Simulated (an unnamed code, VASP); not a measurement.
# One calculation of SiC, two programs

```
Si C
1.0
     3.00368    0.00000    0.00000
    -1.50184    2.60127    0.00000
     0.00000    0.00000    5.19307
Si C
2 2
Direct
  0.33333 0.66667 0.00460
  0.66667 0.33333 0.50460
  0.33333 0.66667 0.39535
  0.66667 0.33333 0.89535
```

Alike in both runs: task single point; functional LDA; k mesh 12 × 12 × 6; occupations gaussian, width 0.05 eV; no spin polarisation.

|  | VASP | unnamed code |
| --- | --- | --- |
| version | VASP 6.6.1 | unnamed code |
| potentials or method | VASP PAW LDA potentials, release 64 (Si, C) | scalar-relativistic, plane waves, PAW |
| plane-wave cutoff (eV) | 600 | 520 |
| valence electrons in the cell | 16 | 16 |

|  | VASP | unnamed code | unnamed code less VASP |
| --- | --- | --- | --- |
| gap on the k mesh at the Fermi level (eV) | 2.31 | 2.32 | +0.015 |
| pressure (GPa) | 3.7 | 3.5 | -0.20 |
| traceless stress, the component that is largest in VASP (GPa) | -22.21 | -22.07 | +0.141 |
| rms of the force components (eV/Å) | 0.807 | 0.804 | -0.0033 |

The unnamed code warns that its potentials were made for another functional, while VASP's fit it. LDA's correlation is that of Perdew and Zunger in VASP and of Perdew and Wang (1992) in the unnamed code. Atom by atom the forces differ by 0.003 eV/Å (rms over components).

Cost of the runs:

|  | VASP | unnamed code |
| --- | --- | --- |
| wall time | not given | 13 s |
| run on | 1 core | 1 thread |
| processor | Intel Xeon 8259CL | Arm Neoverse N1 |
| launch command | `mpirun -np 1 vasp_std > vasp.out` | `dft run input.yaml --threads 1 --pin off --max-ram 2048MiB --backend cpu --events-out ev --progress --plain --runs-dir out` |

Each time is that of a single run on a shared host, so it is rough. A time includes anything else that the run computed. The unnamed code was a development build. These times show the scale of the cost.
